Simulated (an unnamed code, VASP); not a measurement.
## Two plane-wave programs on Co

File INCAR:

```
ALGO = Normal
EDIFF = 1E-7
ENCUT = 520
ISIF = 2
ISMEAR = -1
LASPH = True
LCHARG = True
LELF = True
LREAL = False
LVHAR = True
LWAVE = False
NBANDS = 10
NELM = 80
PREC = Accurate
SIGMA = 0.1
```

The input KPOINTS:

```
k-points
0
Gamma
  18 18 18
```

File POSCAR:

```
Co
1.0
    0.0000000000      1.7314631322      1.7314631322
    1.7314631322      0.0000000000      1.7314631322
    1.7314631322      1.7314631322      0.0000000000
Co
1
Direct
    0.0000000000      0.0000000000      0.0000000000
```

Input for the unnamed code:

```yaml
crystal:
  lattice:
    - [0.0, 1.7314631322, 1.7314631322]
    - [1.7314631322, 0.0, 1.7314631322]
    - [1.7314631322, 1.7314631322, 0.0]
  atoms:
    - { symbol: Co, position: [0.0, 0.0, 0.0] }
hamiltonian:
  xc: lda
  pseudopotentials:
    kind: paw
    paw:
      Co: "pseudopotentials/Co.paw"
basis:
  ecutwfc: 420
  fft_grid_basis: typed
kpoints:
  mp_grid: { grid: [18, 18, 18], shift: [0, 0, 0] }
magnetization:
  spin_polarized: false
scf:
  occupations: { method: fermi_dirac, width: 0.1 }
  lower_state_search: "off"
output:
  stress: true
  write_density: true
  write_potential: true
  elf: true
  volumetric_format: npy
```

Alike in both runs: task single point; functional LDA; k mesh 18 × 18 × 18; occupations fermi-dirac, width 0.1 eV; no spin polarisation.

|  | VASP | unnamed code |
| --- | --- | --- |
| version | VASP 6.6.1 | unnamed code |
| potentials or method | VASP PAW LDA potentials, release 64 (Co), cutoff 520 eV | plane waves (420 eV) with PAW, scalar-relativistic |
| valence electrons in the cell | 9 | 17 |

|  | VASP | unnamed code | unnamed code less VASP |
| --- | --- | --- | --- |
| pressure (GPa) | -20.4 | -20.0 | +0.41 |

LDA's correlation is that of Perdew and Zunger in VASP and of Perdew and Wang (1992) in the unnamed code. VASP's potentials hold 9 valence electrons a cell and the unnamed code's 17, so a difference there can come from the potentials and not from the codes.

Cost of the runs:

|  | unnamed code | VASP |
| --- | --- | --- |
| wall time | 1.1 s | not given |
| run on | 2 threads | 1 core |
| processor | Intel Xeon Platinum 8559C (Emerald Rapids) | Intel Xeon Platinum 8375C (Ice Lake) |
| launch command | not recorded | `mpirun -np 1 vasp_std > vasp.out` |

Each run was timed once on a host shared with other jobs, which can slow it. A time includes anything else that the run computed. The unnamed code was a development build. These times show the scale of the cost.
